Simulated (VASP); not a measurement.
# InGaSe (P-6m2) in VASP: a series of runs

InGaSe is run at these levels: PBE; tasks: relaxation of cell and atoms, single point.

Everything below comes from runs of VASP 6.6.1. Logs are shortened: lines on timing, memory, paths and dates and some standing lists are left out, and cuts for length are marked.

### Step 1. The cell of the first run

The structure is hexagonal, space group P-6m2 (No. 187). The conventional cell has a = 4.530 Å, b = 4.530 Å, c = 4.491 Å, α = 90.00°, β = 90.00°, γ = 120.00°. Within 4.6 Å of In (site symmetry -6m2) lie 6 Ga at 3.45 Å and 6 Se at 3.45 Å and 8 In at 4.49 to 4.53 Å. Ga (site symmetry -6m2) has 3 Se at 2.62 Å and 6 In at 3.45 Å within 3.5 Å. Within 3.5 Å of Se (site symmetry -6m2) lie 3 Ga at 2.62 Å and 6 In at 3.45 Å.

The cell was generated, and may not be a known phase.

### Step 2. Relaxation of cell and atoms, PBE

Input file INCAR:

```
  PREC = Accurate
  ENCUT = 500
  EDIFF = 1E-7
  ISMEAR = 0
  SIGMA = 0.15
  LREAL = F
  LASPH = T
  NELM = 120
  ALGO = Normal
  ISIF = 3
  LWAVE = F
  LCHARG = F
  GGA = PE
  IBRION = 2
  NSW = 36
  EDIFFG = -0.08
  GGA_COMPAT = F
  NELMIN = 4
```

Input file KPOINTS:

```
Automatic mesh
0
Gamma
  4 4 3
```

Input file POSCAR:

```
InGaSe
1.0
    4.5301008900      0.0000000000      0.0000000000
   -2.2650504500      3.9231824600      0.0000000000
    0.0000000000      0.0000000000      4.4906372500
In Ga Se
1 1 1
Direct
    0.6666666700      0.3333333300      0.0000000000
    0.3333333300      0.6666666700      0.5000000000
    0.0000000000      0.0000000000      0.5000000000
```

Potentials or basis: VASP PAW PBE potentials, release 64 (In_d, Ga_d, Se).

Run with:

```console
$ cat potpaw_PBE.64/In_d/POTCAR potpaw_PBE.64/Ga_d/POTCAR potpaw_PBE.64/Se/POTCAR > POTCAR
$ mpirun -np 1 vasp_std > vasp.out
```

OUTCAR:

```text
PREC = Accurate
   ENCUT = 500
   EDIFF = 1E-7
   ISMEAR = 0
   LREAL = F
   LASPH = T
   NELM = 120
   ISIF = 3
   GGA = PE
   IBRION = 2
   NSW = 36
   EDIFFG = -0.08
   NELMIN = 4

 ion  position               nearest neighbor table
   1  0.667  0.333  0.000-   2 3.45   2 3.45   2 3.45   2 3.45   2 3.45   2 3.45
   2  0.333  0.667  0.500-   3 2.62   3 2.62   3 2.62   1 3.45   1 3.45   1 3.45   1 3.45   1 3.45
                             1 3.45
   3  0.000  0.000  0.500-   2 2.62   2 2.62   2 2.62

  LATTYP: Found a hexagonal cell.
 ALAT       =     4.5301008900
 C/A-ratio  =     0.9912885737

  Lattice vectors:

 A1 = (   4.5301008900,   0.0000000000,   0.0000000000)
 A2 = (  -2.2650504500,   3.9231824600,   0.0000000000)
 A3 = (   0.0000000000,   0.0000000000,   4.4906372500)

Analysis of symmetry for initial positions (statically):
=====================================================================
 Subroutine PRICEL returns:
 Original cell was already a primitive cell.

 Routine SETGRP: Setting up the symmetry group for a
 hexagonal supercell.

 Subroutine GETGRP returns: Found 12 space group operations
 (whereof 12 operations were pure point group operations)
 out of a pool of 24 trial point group operations.

The static configuration has the point symmetry D_3h.

Analysis of symmetry for dynamics (positions and initial velocities):
=====================================================================
 Subroutine PRICEL returns:
 Original cell was already a primitive cell.

 Routine SETGRP: Setting up the symmetry group for a
 hexagonal supercell.

 Subroutine GETGRP returns: Found 12 space group operations
 (whereof 12 operations were pure point group operations)
 out of a pool of 24 trial point group operations.

The dynamic configuration has the point symmetry D_3h.

 Subroutine INISYM returns: Found 12 space group operations
 (whereof 12 operations are pure point group operations),
 and found     1 'primitive' translations

----------------------------------------------------------------------------------------

                                     Primitive cell

  volume of cell :      79.8095

  direct lattice vectors                    reciprocal lattice vectors
[... 59 lines left out ...]
   ions per type =               1   1   1
   NGX,Y,Z   is equivalent  to a cutoff of  13.21, 13.21, 13.33 a.u.
   NGXF,Y,Z  is equivalent  to a cutoff of  26.42, 26.42, 26.65 a.u.
 SYSTEM =  unknown system
   PREC   = accura    normal or accurate (medium, high low for compatibility)
   ISTART =      0    job   : 0-new  1-cont  2-samecut
   ICHARG =      2    charge: 1-file 2-atom 10-const
   ISPIN  =      1    spin polarized calculation?
   LNONCOLLINEAR =      F non collinear calculations
   LSORBIT =      F    spin-orbit coupling
   LASPH  =      T    aspherical Exc in radial PAW
   ENCUT  =  500.0 eV  36.75 Ry    6.06 a.u.   8.26  8.26  8.19*2*pi/ulx,y,z
   NELM   =    120;   NELMIN=  4; NELMDL= -5     # of ELM steps
   EDIFF  = 0.1E-06   stopping-criterion for ELM
   LREAL  =      F    real-space projection
   EDIFFG = -.8E-01   stopping-criterion for IOM
   NSW    =     36    number of steps for IOM
   IBRION =      2    ionic relax: 0-MD 1-quasi-New 2-CG
   NFREE  =      1    steps in history (QN), initial steepest desc. (CG)
   ISIF   =      3    stress and relaxation
   ISYM   =      2    0-nonsym 1-usesym 2-fastsym
   POTIM  = 0.5000    time-step for ionic-motion
   TEBEG  =    0.0;   TEEND  =   0.0 temperature during run
   PSTRESS=    0.0 pullay stress
   NELECT =      32.0000    total number of electrons
   NUPDOWN=      -1.0000    fix difference up-down
   EMIN   =  10.00;   EMAX   =-10.00  energy-range for DOS
   EFERMI =   0.00;   METHOD = LEGACY
   ISMEAR =     0;   SIGMA  =   0.15  broadening in eV -4-tet -1-fermi 0-gaus
   EFERMI_NEDOS =   21; number of points for ismear=-14 and -15
   IALGO  =     38    algorithm
   IMIX   =      4    mixing-type and parameters
     AMIX     =   0.40;   BMIX     =  1.00
     AMIX_MAG =   1.60;   BMIX_MAG =  1.00
  volume/ion in A,a.u.               =      26.60       179.53
  Fermi-wavevector in a.u.,A,eV,Ry     =   1.207184  2.281246 19.827669  1.457293
  Thomas-Fermi vector in A             =   2.342829
   LORBIT       =      0    0 simple, 1 ext, 2 COOP (PROOUT), +10 PAW based schemes
   GGA     = PE    functional components
   LHFCALC =     F    Hartree Fock is set to
   AEXX    =    0.0000 exact exchange contribution
   IVDW    =     0    specifies the selected vdW correction
   LEPSILON=     F    determine dielectric tensor
   LRPA    =     F    only Hartree local field effects (RPA)
 conjugate gradient relaxation of ions
 non-spin polarized calculation
 Gauss-broadening in eV      SIGMA  =   0.15
  energy-cutoff  :      500.00
  volume of cell :       79.81
 maximum number of plane-waves:      2039
 NGX is ok and might be reduce to    36
   NGX = 17   NGY = 17   NGZ = 17

--------------------------------------- Ionic step        1  -------------------------------------------

 number of electron      31.9999999 magnetization

 Free energy of the ion-electron system (eV)
  ---------------------------------------------------
  ext. energy  EPLUGINS =         0.00000000
  ---------------------------------------------------
  free energy    TOTEN  =        -9.21313727 eV

  energy without entropy =       -9.20403478  energy(sigma->0) =       -9.20858603

------------------------ aborting loop because EDIFF is reached ----------------------------------------

  FORCE on cell =-STRESS in cart. coord.  units (eV):
  Direction    XX          YY          ZZ          XY          YZ          ZX
  --------------------------------------------------------------------------------------
  -------------------------------------------------------------------------------------
  Total        0.7652124      0.7652124     -0.0795277     -0.0000000     -0.0000000      0.0000000
  in kB       15.3616626     15.3616627     -1.5965212     -0.0000000     -0.0000000      0.0000000
  external PRESSURE =       9.7089347 kB  Pullay stress =       0.0000000 kB
[... 209 lines left out ...]
--------------------------------------- Ionic step        7  -------------------------------------------

 number of electron      32.0000016 magnetization

 Free energy of the ion-electron system (eV)
  ---------------------------------------------------
  ext. energy  EPLUGINS =         0.00000000
  ---------------------------------------------------
  free energy    TOTEN  =        -9.24602940 eV

  energy without entropy =       -9.22906485  energy(sigma->0) =       -9.23754712

 E-fermi :   4.6005     XC(G=0):  -9.5051

 val. band max:        4.2822050832   @ k =   0.0000   0.0000   0.3333
 cond. band min:       4.6720950124   @ k =   0.2500   0.2500   0.3333
 fundamental gap:      0.3898899291
 Fermi energy:         4.6004666292

 k-point     1 :       0.0000    0.0000    0.0000
  band No.  band energies     occupation
      1     -10.5105      2.00000
      2     -10.4622      2.00000
      3     -10.4622      2.00000
      4     -10.4299      2.00000
      5     -10.4299      2.00000
      6      -9.9309      2.00000
[... 203 lines left out ...]
  FREE ENERGIE OF THE ION-ELECTRON SYSTEM (eV)
  ---------------------------------------------------
  free  energy   TOTEN  =        -9.2460293956 eV

  energy  without entropy=       -9.2290648454  energy(sigma->0) =       -9.23754712

 reached required accuracy - stopping structural energy minimisation
```

OSZICAR:

```text
N       E                     dE             d eps       ncg     rms          rms(c)
DAV:   1     0.236086867468E+03    0.23609E+03   -0.15800E+04   320   0.219E+03
DAV:   2     0.155833852780E+02   -0.22050E+03   -0.21328E+03   336   0.442E+02
DAV:   3    -0.838818294544E+01   -0.23972E+02   -0.23227E+02   392   0.143E+02
[... 72 lines left out ...]
DAV:   5    -0.924602179753E+01    0.18146E-03   -0.16672E-03   496   0.468E-01    0.103E-01
DAV:   6    -0.924602730863E+01   -0.55111E-05   -0.11306E-04   344   0.129E-01    0.608E-02
DAV:   7    -0.924602899054E+01   -0.16819E-05   -0.18368E-05   476   0.452E-02    0.183E-02
DAV:   8    -0.924602937059E+01   -0.38006E-06   -0.19064E-06   416   0.190E-02    0.529E-03
DAV:   9    -0.924602939556E+01   -0.24969E-07   -0.26363E-07   244   0.708E-03
   7 F= -.92460294E+01 E0= -.92375471E+01  d E =-.202641E-01
```

Wall time 1.7 min (1 thread of Intel Xeon (Emerald Rapids), shared host); peak memory 0.22 GiB.

What came out:

| Quantity | Value |
| --- | --- |
| Free energy | -9.2460 eV |
| Relaxed volume | 26.65 Å³/atom |
| Relaxed cell | a = 4.669 Å, b = 4.669 Å, c = 4.235 Å, α = 90.00°, β = 90.00°, γ = 120.00° |
| Space group after relaxing (to 0.1 Å) | P-6m2 (No. 187) |
| Energy gained by relaxing | 11.0 meV/atom |
| Ionic steps | 7 |
| Pressure after relaxing | -0.4 GPa |
| Band gap on the k mesh | zero (bands 16 and 17 overlap by 0.23 eV) |

Step by step:
| step | energy change (eV) | largest force (eV/Å) | pressure (GPa) | volume (Å³) |
| --- | --- | --- | --- | --- |
| 1 | 0.0000 | 0.0000 | 0.97 | 79.81 |
| 2 | -0.0118 | 0.0000 | -0.01 | 81.68 |
| 3 | -0.0126 | 0.0000 | -0.34 | 82.36 |
| 4 | -0.0165 | 0.0000 | -0.33 | 82.01 |
| 5 | -0.0278 | 0.0000 | -0.38 | 80.93 |
| 6 | -0.0267 | 0.0000 | -0.37 | 78.63 |
| 7 | -0.0329 | 0.0000 | -0.41 | 79.94 |

Final structure:
```cif
data_structure
_symmetry_space_group_name_H-M 'P 1'
_symmetry_Int_Tables_number 1
_cell_length_a 4.6687
_cell_length_b 4.6687
_cell_length_c 4.2351
_cell_angle_alpha 90.000
_cell_angle_beta 90.000
_cell_angle_gamma 120.000
_cell_volume 79.94
loop_
_atom_site_label
_atom_site_type_symbol
_atom_site_fract_x
_atom_site_fract_y
_atom_site_fract_z
_atom_site_occupancy
In1 In 0.66667 0.33333 0.00000 1
Ga1 Ga 0.33333 0.66667 0.50000 1
Se1 Se 0.00000 0.00000 0.50000 1
```

Caveat: the k points lie up to 0.49 Å⁻¹ apart in the final cell; spin-orbit coupling is left out, which moves the levels of the heavy elements.

### Step 3. Single point, PBE

This run uses another cell than the first one, of 26.88 Å³/atom.

Input file INCAR:

```
PREC = Accurate
ENCUT = 500
EDIFF = 1E-6
ISMEAR = 0
SIGMA = 0.15
LREAL = F
LASPH = T
NELM = 120
ALGO = Normal
ISIF = 2
LWAVE = F
LCHARG = T
GGA = PE
LELF = T
LVHAR = T
NBANDS = 23
GGA_COMPAT = F
```

KPOINTS is that of step 2.

Input file POSCAR:

```
InGaSe
1.0
    4.6632672519      0.0000000030      0.0000000000
   -2.3316336286      4.0385079033      0.0000000000
    0.0000000000      0.0000000000      4.2826620366
In Ga Se
1 1 1
Direct
    0.0000000000      0.0000000000      0.0000000000
    0.6666666667      0.3333333333      0.5000000000
    0.3333333333      0.6666666667      0.5000000000
```

Potentials or basis: VASP PAW PBE potentials, release 64 (In_d, Ga_d, Se).

Run with:

```console
$ cat potpaw_PBE.64/In_d/POTCAR potpaw_PBE.64/Ga_d/POTCAR potpaw_PBE.64/Se/POTCAR > POTCAR
$ mpirun -np 1 vasp_std > vasp.out
```

Wall time 10 s (1 thread of Intel Xeon 8481C, shared host); peak memory 0.2 GiB.

It converged, with:

```
Free energy            : -9.2442 eV
Pressure               : -0.5 GPa
Band gap on the k mesh : zero (bands 16 and 17 overlap by 0.17 eV)
```

Stress tensor (GPa, compression positive):
```
-0.46  0.00  0.00
 0.00 -0.46  0.00
 0.00  0.00 -0.65
```

Levels at points of the mesh, in eV from the Fermi level:
```csv
k point,band 14,band 15,band 16,band 17,band 18,band 19
"(0.00, 0.00, 0.00)",-3.18,-2.76,-1.86,0.58,0.58,3.27
"(0.50, 0.00, 0.00)",-4.15,-1.86,0.24,1.72,1.99,3.50
```

Caveat: the k points lie up to 0.49 Å⁻¹ apart; spin-orbit coupling is left out, which moves the levels of the heavy elements.

### Step 4. Relaxation of cell and atoms, PBE

This run uses another cell than the first one.

Input file INCAR:

```
PREC = Accurate ; ENCUT = 500
EDIFF = 1E-7 ; ISMEAR = 0
SIGMA = 0.15 ; LREAL = F
LASPH = T ; NELM = 120
ALGO = Normal ; ISIF = 3
LWAVE = F ; LCHARG = F
GGA = PE ; IBRION = 2
NSW = 36 ; EDIFFG = -0.08
GGA_COMPAT = F ; NELMIN = 4
```

Input file KPOINTS:

```
regular mesh
0
Gamma
  4 4 3
```

Input file POSCAR:

```
InGaSe
1.0
    3.9621774600      0.0000000000      0.0000000000
   -1.9810887300      3.4313463400      0.0000000000
    0.0000000000      0.0000000000      5.6592109400
In Ga Se
1 1 1
Direct
    0.0000000000      0.0000000000      0.5000000000
    0.6666666700      0.3333333300      0.5000000000
    0.3333333300      0.6666666700      0.5000000000
```

Run with:

```console
$ cat potpaw_PBE.64/In_d/POTCAR potpaw_PBE.64/Ga_d/POTCAR potpaw_PBE.64/Se/POTCAR > POTCAR
$ mpirun -np 1 vasp_std > vasp.out
```

Wall time 2.2 min (1 thread of Intel Xeon 8481C, shared host); peak memory 0.2 GiB.

Results (log left out):

```yaml
Free_energy: -8.5113 eV
Relaxed_cell: a = 5.243 Å, b = 5.243 Å, c = 5.653 Å, α = 90.00°, β = 90.00°, γ = 120.00°
Space_group_after_relaxing_to_0.1_Å: P-6m2 (No. 187)
Energy_gained_by_relaxing: 3569.3 meV/atom
Ionic_steps: 6
Pressure_after_relaxing: -0.2 GPa
Band_gap_on_the_k_mesh: zero (bands 16 and 17 overlap by 0.58 eV)
```

Stress tensor (GPa, compression positive):
```
-0.23  0.00  0.00
 0.00 -0.23  0.00
 0.00  0.00 -0.15
```

Step by step:
```
step  energy change (eV)  largest force (eV/Å)  pressure (GPa)  volume (Å³)
   1              0.0000                0.0000           71.28        76.94
   2             -1.8925                0.0000          -20.17       256.16
   3            -10.4317                0.0000           -2.49       154.59
   4            -10.5569                0.0000           -1.99       148.67
   5            -10.7016                0.0000            0.52       131.04
   6            -10.7080                0.0000           -0.20       134.57
```

Final structure:
```
In Ga Se
1.0
     5.24275    0.00000    0.00000
    -2.62138    4.54036    0.00000
     0.00000    0.00000    5.65344
In Ga Se
1 1 1
Direct
  0.00000 0.00000 0.50000
  0.66667 0.33333 0.50000
  0.33333 0.66667 0.50000
```

Levels at points of the mesh, in eV from the Fermi level:
```csv
k point,band 13,band 14,band 15,band 16,band 17,band 18,band 19,band 20
"(0.00, 0.00, 0.00)",-3.11,-3.11,-2.69,-1.85,-0.44,-0.44,1.50,2.59
"(0.50, 0.00, 0.00)",-4.57,-4.08,-2.07,0.15,0.70,2.51,2.58,2.71
```

Caveat: the k points lie up to 0.37 Å⁻¹ apart in the final cell, too coarse for converged energies and pressures of a metal; the volume moved by over 15 % at a fixed basis, so the end points are rough; the relaxation moved the vacuum too, so the length across it says nothing of the material; spin-orbit coupling is left out, which moves the levels of the heavy elements.

### Step 5. Overview

| task | cell | gap on the mesh (eV) | pressure (GPa) | relaxed volume (Å³/atom) |
| --- | --- | --- | --- | --- |
| relaxation of cell and atoms | relaxed from a = 4.530, b = 4.530, c = 4.491 Å, angles 90.0, 90.0, 120.0°, 3 atoms, atomic positions A | none | -0.4 | 26.65 |
| single point | a = 4.663, b = 4.663, c = 4.283 Å, angles 90.0, 90.0, 120.0°, 3 atoms, atomic positions A | none | -0.5 | - |
| relaxation of cell and atoms | relaxed from a = 3.962, b = 3.962, c = 5.659 Å, angles 90.0, 90.0, 120.0°, 3 atoms, atomic positions B | none | -0.2 | 44.86 |

Alike in all rows: level PBE; potentials or basis VASP PAW PBE potentials, release 64 (In_d, Ga_d, Se); no spin polarisation; k mesh 4 × 4 × 3; cutoff (eV) 500; smearing gaussian 0.15 eV.

Caveats: all runs use coarse meshes; spin-orbit coupling is left out, which moves the levels of the heavy elements; the volume moved by over 15 % at a fixed basis, so the end points are rough (at least some runs); the relaxation moved the vacuum too, so the length across it says nothing of the material (at least some runs).

Absolute energies hang on the potentials; compare differences alone.

The gap in the log of VASP goes by the Fermi energy; the results here count the filled bands.